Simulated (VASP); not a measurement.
# Li3Si2N3 (P1) in VASP: single point with PBE

Aim: the single point of Li3Si2N3 with PBE.

Program: VASP 6.6.1. These are calculated values, not measurements. Logs are shortened: lines on timing, memory, paths and dates and some standing lists are left out, and cuts for length are marked.

### 1 The cell of the first run

The typed cell holds 8 atoms: a = 4.602 Å, b = 4.698 Å, c = 4.732 Å, α = 63.62°, β = 69.22°, γ = 70.34°.

The cell was generated, and may not be a known phase.

### 2 Single point, PBE

Contents of INCAR:

```
PREC = Accurate
ENCUT = 520
EDIFF = 1E-6
ISMEAR = 0
SIGMA = 0.02
LREAL = False
LASPH = True
NELM = 60
ALGO = Normal
ISIF = 2
LWAVE = False
LCHARG = True
GGA = PE
LELF = True
LVHAR = True
NBANDS = 26
```

Contents of KPOINTS:

```
Automatic mesh
0
Gamma
  6 8 8
```

Contents of POSCAR:

```
Li3Si2N3
1.0
    4.6024263133      0.0005195093     -0.0046570835
    1.5803081291      4.4242573089     -0.0063463623
    1.6829089625      1.6374503070      4.1079299621
Li Si N
3 2 3
Direct
    0.9007353747      0.4081292734      0.3955742091
    0.2836397772      0.6559625053      0.4614911617
    0.8379641138      0.8125515261      0.8292127542
    0.2667734330      0.0851721695      0.8693263776
    0.5244183096      0.3086284603      0.0957349167
    0.9018020871      0.3528885127      0.8369691215
    0.5459076828      0.1942976440      0.4962372650
    0.2387622518      0.6823709085      0.0154501643
```

Potentials or basis: VASP PAW PBE potentials, release 64 (Li_sv, Si, N).

Run with:

```bash
$ cat potpaw_PBE.64/Li_sv/POTCAR potpaw_PBE.64/Si/POTCAR potpaw_PBE.64/N/POTCAR > POTCAR
$ mpirun -np 1 vasp_std > vasp.out
```

OUTCAR:

```text
PREC = Accurate
   ENCUT = 520
   EDIFF = 1E-6
   ISMEAR = 0
   LREAL = False
   LASPH = True
   NELM = 60
   ISIF = 2
   GGA = PE

 ion  position               nearest neighbor table
   1  0.901  0.408  0.396-   6 1.99   7 2.01   8 2.15   3 2.56   2 2.58   5 2.70   4 2.85   5 2.85

   2  0.284  0.656  0.461-   7 2.06   8 2.14   3 2.32   4 2.52   1 2.58   5 2.61   4 2.64
   3  0.838  0.813  0.829-   6 2.06   8 2.11   2 2.32   4 2.49   1 2.56   5 2.76   4 2.78   5 2.86

   4  0.267  0.085  0.869-   8 1.74   6 1.74   7 1.75   3 2.49   2 2.52   5 2.53   2 2.64   3 2.78
                             1 2.85   5 3.15
   5  0.524  0.309  0.096-   6 1.75   7 1.76   8 1.78   4 2.53   2 2.61   1 2.70   3 2.76   1 2.85
                             3 2.86   4 3.15
   6  0.902  0.353  0.837-   4 1.74   5 1.75   1 1.99   3 2.06
   7  0.546  0.194  0.496-   4 1.75   5 1.76   1 2.01   2 2.06
   8  0.239  0.682  0.015-   4 1.74   5 1.78   3 2.11   2 2.14   1 2.15

  LATTYP: Found a triclinic cell.
 ALAT       =     4.6024286988
 B/A-ratio  =     2.9914677804
 C/A-ratio  =     1.1521088973
 COS(alpha) =     0.0026030667
 COS(beta)  =     0.5513423880
 COS(gamma) =     0.7976396713

  Lattice vectors:

 A1 = (   4.6024263133,   0.0005195093,  -0.0046570835)
 A2 = (  10.9903624225,  -1.1483176763,   8.2128921195)
 A3 = (   2.9195173508,  -1.6369307977,  -4.1125870456)

Analysis of symmetry for initial positions (statically):
=====================================================================
 Subroutine PRICEL returns:
 Original cell was already a primitive cell.

 Routine SETGRP: Setting up the symmetry group for a
 triclinic supercell.

 Subroutine GETGRP returns: Found  1 space group operations
 (whereof  1 operations were pure point group operations)
 out of a pool of  2 trial point group operations.

The static configuration has the point symmetry C_1 .

Analysis of symmetry for dynamics (positions and initial velocities):
=====================================================================
 Subroutine PRICEL returns:
 Original cell was already a primitive cell.

 Routine SETGRP: Setting up the symmetry group for a
 triclinic supercell.

 Subroutine GETGRP returns: Found  1 space group operations
 (whereof  1 operations were pure point group operations)
 out of a pool of  2 trial point group operations.

The dynamic configuration has the point symmetry C_1 .

 Subroutine INISYM returns: Found  1 space group operations
 (whereof  1 operations are pure point group operations),
 and found     1 'primitive' translations

----------------------------------------------------------------------------------------

                                     Primitive cell

  volume of cell :      83.7141

  direct lattice vectors                    reciprocal lattice vectors
     4.602426313  0.000519509 -0.004657083     0.217226748 -0.077674840 -0.058030237
     1.580308129  4.424257309 -0.006346362    -0.000116586  0.225939161 -0.090013206
     1.682908962  1.637450307  4.107929962     0.000246086  0.000260996  0.243226759

  length of vectors
     4.602428699  4.698027969  4.731650310     0.237883058  0.243209571  0.243227024

  position of ions in fractional coordinates (direct lattice)
     0.900735375  0.408129273  0.395574209
     0.283639777  0.655962505  0.461491162
     0.837964114  0.812551526  0.829212754
     0.266773433  0.085172169  0.869326378
     0.524418310  0.308628460  0.095734917
     0.901802087  0.352888513  0.836969121
     0.545907683  0.194297644  0.496237265
     0.238762252  0.682370908  0.015450164

  ion indices of the primitive-cell ions
   primitive index   ion index
                 1           1
                 2           2
                 3           3
                 4           4
                 5           5
                 6           6
                 7           7
                 8           8

----------------------------------------------------------------------------------------

 KPOINTS: Automatic mesh

Automatic generation of k-mesh.
 Grid dimensions read from file:
 generate k-points for:    6    8    8

 Generating k-lattice:

  Cartesian coordinates                     Fractional coordinates (reciprocal lattice)
     0.036204458 -0.012945807 -0.009671706     0.166666667 -0.000000000 -0.000000000
    -0.000014573  0.028242395 -0.011251651    -0.000000000  0.125000000 -0.000000000
     0.000030761  0.000032625  0.030403345     0.000000000  0.000000000  0.125000000

  Length of vectors
     0.039647176  0.030401196  0.030403378

  Shift w.r.t. Gamma in fractional coordinates (k-lattice)
     0.000000000  0.000000000  0.000000000

 Subroutine IBZKPT returns following result:
 ===========================================

 Found    196 irreducible k-points:

 Following reciprocal coordinates:
            Coordinates               Weight
  0.000000  0.000000  0.000000      1.000000
  0.166667 -0.000000 -0.000000      2.000000
  0.333333  0.000000 -0.000000      2.000000
  0.500000 -0.000000 -0.000000      1.000000
  0.000000  0.125000  0.000000      2.000000
  0.166667  0.125000  0.000000      2.000000
[... 16 lines left out ...]
  0.000000  0.500000  0.000000      1.000000
  0.166667  0.500000  0.000000      2.000000
 [... further k-points ...]
   k-points           NKPTS =    196   k-points in BZ     NKDIM =    196   number of bands    NBANDS=     26
   number of dos      NEDOS =    301   number of ions     NIONS =      8
   total plane-waves  NPLWV =  46656
   dimension x,y,z NGX =    36 NGY =   36 NGZ =   36
   dimension x,y,z NGXF=    72 NGYF=   72 NGZF=   72
   ions per type =               3   2   3
   NGX,Y,Z   is equivalent  to a cutoff of  13.00, 12.74, 12.65 a.u.
   NGXF,Y,Z  is equivalent  to a cutoff of  26.01, 25.48, 25.30 a.u.
 SYSTEM =  unknown system
   PREC   = accura    normal or accurate (medium, high low for compatibility)
   ISTART =      0    job   : 0-new  1-cont  2-samecut
   ICHARG =      2    charge: 1-file 2-atom 10-const
   ISPIN  =      1    spin polarized calculation?
   LNONCOLLINEAR =      F non collinear calculations
   LSORBIT =      F    spin-orbit coupling
   LASPH  =      T    aspherical Exc in radial PAW
   ENCUT  =  520.0 eV  38.22 Ry    6.18 a.u.   8.56  8.74  8.80*2*pi/ulx,y,z
   NELM   =     60;   NELMIN=  2; NELMDL= -5     # of ELM steps
   EDIFF  = 0.1E-05   stopping-criterion for ELM
   LREAL  =      F    real-space projection
   EDIFFG = 0.1E-04   stopping-criterion for IOM
   NSW    =      0    number of steps for IOM
   IBRION =     -1    ionic relax: 0-MD 1-quasi-New 2-CG
   NFREE  =      0    steps in history (QN), initial steepest desc. (CG)
   ISIF   =      2    stress and relaxation
   ISYM   =      2    0-nonsym 1-usesym 2-fastsym
   POTIM  = 0.5000    time-step for ionic-motion
   TEBEG  =    0.0;   TEEND  =   0.0 temperature during run
   PSTRESS=    0.0 pullay stress
   NELECT =      32.0000    total number of electrons
   NUPDOWN=      -1.0000    fix difference up-down
   EMIN   =  10.00;   EMAX   =-10.00  energy-range for DOS
   EFERMI =   0.00;   METHOD = LEGACY
   ISMEAR =     0;   SIGMA  =   0.02  broadening in eV -4-tet -1-fermi 0-gaus
   EFERMI_NEDOS =   21; number of points for ismear=-14 and -15
   IALGO  =     38    algorithm
   IMIX   =      4    mixing-type and parameters
     AMIX     =   0.40;   BMIX     =  1.00
     AMIX_MAG =   1.60;   BMIX_MAG =  1.00
  volume/ion in A,a.u.               =      10.46        70.62
  Fermi-wavevector in a.u.,A,eV,Ry     =   1.188116  2.245213 19.206239  1.411619
  Thomas-Fermi vector in A             =   2.324252
   LORBIT       =      0    0 simple, 1 ext, 2 COOP (PROOUT), +10 PAW based schemes
   GGA     = PE    functional components
   LHFCALC =     F    Hartree Fock is set to
   AEXX    =    0.0000 exact exchange contribution
   IVDW    =     0    specifies the selected vdW correction
   LEPSILON=     F    determine dielectric tensor
   LRPA    =     F    only Hartree local field effects (RPA)
 non-spin polarized calculation
 Gauss-broadening in eV      SIGMA  =   0.02
  energy-cutoff  :      520.00
  volume of cell :       83.71
 maximum number of plane-waves:      2276
 NGX is ok and might be reduce to    36

 number of electron      31.9999994 magnetization

 Free energy of the ion-electron system (eV)
  ---------------------------------------------------
  ext. energy  EPLUGINS =         0.00000000
  ---------------------------------------------------
  free energy    TOTEN  =       -47.48654862 eV

  energy without entropy =      -47.48654862  energy(sigma->0) =      -47.48654862

 E-fermi :   5.4468     XC(G=0):  -9.9943

 val. band max:        5.3582821030   @ k =   0.5000   0.5000   0.5000
 cond. band min:       7.2867245295   @ k =   0.3333   0.2500   0.3750
 fundamental gap:      1.9284424266
 Fermi energy:         5.4467991595

 k-point     1 :       0.0000    0.0000    0.0000
  band No.  band energies     occupation
      1     -40.6499      2.00000
      2     -40.2729      2.00000
      3     -39.7618      2.00000
      4     -11.2358      2.00000
      5      -8.6882      2.00000
      6      -8.5828      2.00000
[... 18 lines left out ...]
     25      14.5118      0.00000
     26      15.3517      0.00000

 k-point     2 :       0.1667   -0.0000   -0.0000
  band No.  band energies     occupation
      1     -40.6497      2.00000
      2     -40.2730      2.00000
      3     -39.7619      2.00000
      4     -11.1271      2.00000
      5      -8.8864      2.00000
      6      -8.6173      2.00000
[... 18 lines left out ...]
     25      14.6472      0.00000
[... 608 lines left out ...]
     25      13.7400      0.00000
     26      14.7734      0.00000

 k-point    24 :       0.1667    0.5000    0.0000
  band No.  band energies     occupation
      1     -40.6495      2.00000
      2     -40.2724      2.00000
      3     -39.7625      2.00000
      4     -10.5299      2.00000
      5      -9.6852      2.00000
      6      -8.7477      2.00000
[... 18 lines left out ...]
     25      14.2247      0.00000
     26      14.6569      0.00000

 [... further k-points ...]

------------------------ aborting loop because EDIFF is reached ----------------------------------------

  FORCE on cell =-STRESS in cart. coord.  units (eV):
  Direction    XX          YY          ZZ          XY          YZ          ZX
  --------------------------------------------------------------------------------------
  -------------------------------------------------------------------------------------
  Total       -0.0969605     -0.0813839     -0.0762335     -0.0102618     -0.0053473     -0.0107016
  in kB       -1.8556965     -1.5575815     -1.4590096     -0.1963982     -0.1023406     -0.2048143
  external PRESSURE =      -1.6240959 kB  Pullay stress =       0.0000000 kB

 VOLUME and BASIS-vectors are now :
 -----------------------------------------------------------------------------
  energy-cutoff  :      520.00
  volume of cell :       83.71
      direct lattice vectors                 reciprocal lattice vectors
     4.602426313  0.000519509 -0.004657083     0.217226748 -0.077674840 -0.058030237
     1.580308129  4.424257309 -0.006346362    -0.000116586  0.225939161 -0.090013206
     1.682908962  1.637450307  4.107929962     0.000246086  0.000260996  0.243226759

 POSITION                                       TOTAL-FORCE (eV/Angst)
 -----------------------------------------------------------------------------------
      5.45625      2.45387      1.61821         0.004075     -0.003135     -0.013098
      3.11870      3.65796      1.89029         0.000182      0.011924      0.001501
      6.53624      4.95317      3.39729         0.000668      0.003227     -0.000768
      2.82540      1.80044      3.56935        -0.002671     -0.000302     -0.008746
      3.06244      1.52249      0.38887         0.004505      0.009036     -0.004711
      6.11669      2.93223      3.43177        -0.000662     -0.009573      0.021679
      3.65467      1.67247      2.03473        -0.019789     -0.010321      0.005651
      2.20324      3.04441      0.05803         0.013691     -0.000856     -0.001508
 -----------------------------------------------------------------------------------
    total drift:                                0.000309     -0.000700      0.000396

  FREE ENERGIE OF THE ION-ELECTRON SYSTEM (eV)
  ---------------------------------------------------
  free  energy   TOTEN  =       -47.4865486223 eV

  energy  without entropy=      -47.4865486223  energy(sigma->0) =      -47.48654862
```

Wall time 13 min (1 thread of AMD EPYC 7R43 (Zen 3), shared host); peak memory 0.39 GiB.

What came out:

```
Free energy            : -47.4865 eV
Largest force          : 0.024 eV/Å
Band gap on the k mesh : 1.93 eV (least direct gap 2.01 eV)
```

Forces on the atoms (eV/Å):
```
Li   0.004 -0.003 -0.013
Li   0.000  0.012  0.002
Li   0.001  0.003 -0.001
Si  -0.003  0.000 -0.009
Si   0.005  0.009 -0.005
N   -0.001 -0.010  0.022
N   -0.020 -0.010  0.006
N    0.014 -0.001 -0.002
```

Caveat: the cutoff is under 1.25 times the usual one of these potentials, so pressure, stress and relaxed cells hold a basis-set (Pulay) error. A k mesh can miss the band edges.
